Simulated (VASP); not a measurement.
## SiC: relaxation of cell and atoms with PBE

The system is SiC.

```xyz
4
Lattice="3.0918 0.0000 0.0000 -1.5459 2.6775 0.0000 0.0000 0.0000 5.0740" Properties=species:S:1:pos:R:3 pbc="T T T"
Si    0.0000    1.7850    0.0232
Si    1.5459    0.8925    2.5602
C     0.0000    1.7850    1.9303
C     1.5459    0.8925    4.4674
```

| Item | Value |
| --- | --- |
| Program | VASP 6.6.1 |
| Task | relaxation of cell and atoms |
| Functional | PBE |
| Potentials or basis | VASP PAW PBE potentials, release 64 (Si, C) |
| Cutoff | 600 eV |
| k mesh | 12 × 12 × 6 |
| Occupations | gaussian, width 0.02 eV |
| Spin | no spin polarisation |
| Dipole correction | no |
| Further INCAR settings | ALGO = Normal; EDIFF = 1e-07; IBRION = 2; EDIFFG = -0.02; NSW = 70; ISIF = 3 |

| Item | Value |
| --- | --- |
| Pressure after relaxing | -0.1 GPa |
| Largest force after relaxing | 0.003 eV/Å |
| Band gap on the k mesh | 2.31 eV (least direct gap 3.94 eV) |

Forces on the atoms (eV/Å):
```
Si   0.000  0.000  0.003
Si   0.000  0.000  0.003
C    0.000  0.000 -0.003
C    0.000  0.000 -0.003
```

Final structure:
```cif
data_structure
_symmetry_space_group_name_H-M 'P 1'
_symmetry_Int_Tables_number 1
_cell_length_a 3.0918
_cell_length_b 3.0918
_cell_length_c 5.0740
_cell_angle_alpha 90.000
_cell_angle_beta 90.000
_cell_angle_gamma 120.000
_cell_volume 42.00
loop_
_atom_site_label
_atom_site_type_symbol
_atom_site_fract_x
_atom_site_fract_y
_atom_site_fract_z
_atom_site_occupancy
Si1 Si 0.33333 0.66667 0.00456 1
Si2 Si 0.66667 0.33333 0.50456 1
C1 C 0.33333 0.66667 0.38044 1
C2 C 0.66667 0.33333 0.88044 1
```

Levels at points of the mesh, in eV from the valence-band top:
```csv
k point,band 5,band 6,band 7,band 8,band 9,band 10,band 11,band 12
"(0.00, 0.00, 0.00)",-1.31,-0.11,0.00,0.00,4.68,6.05,6.58,6.58
"(0.50, 0.00, 0.00)",-5.37,-3.29,-3.24,-1.19,2.75,4.21,6.76,7.07
"(0.00, 0.00, 0.50)",-0.71,-0.71,-0.71,-0.71,5.77,5.77,7.27,7.27
"(0.50, 0.00, 0.50)",-2.42,-2.42,-2.31,-2.31,3.25,3.25,5.19,5.19
```

It took 48 s on 1 thread of Intel(R) Xeon(R) Processor (Emerald Rapids), with other jobs on the host, peak memory 0.19 GiB.

Caveat: the relaxation stopped at its first step, so nothing moved. Expect the measured gap to be larger: semilocal functionals such as PBE lack the derivative discontinuity.
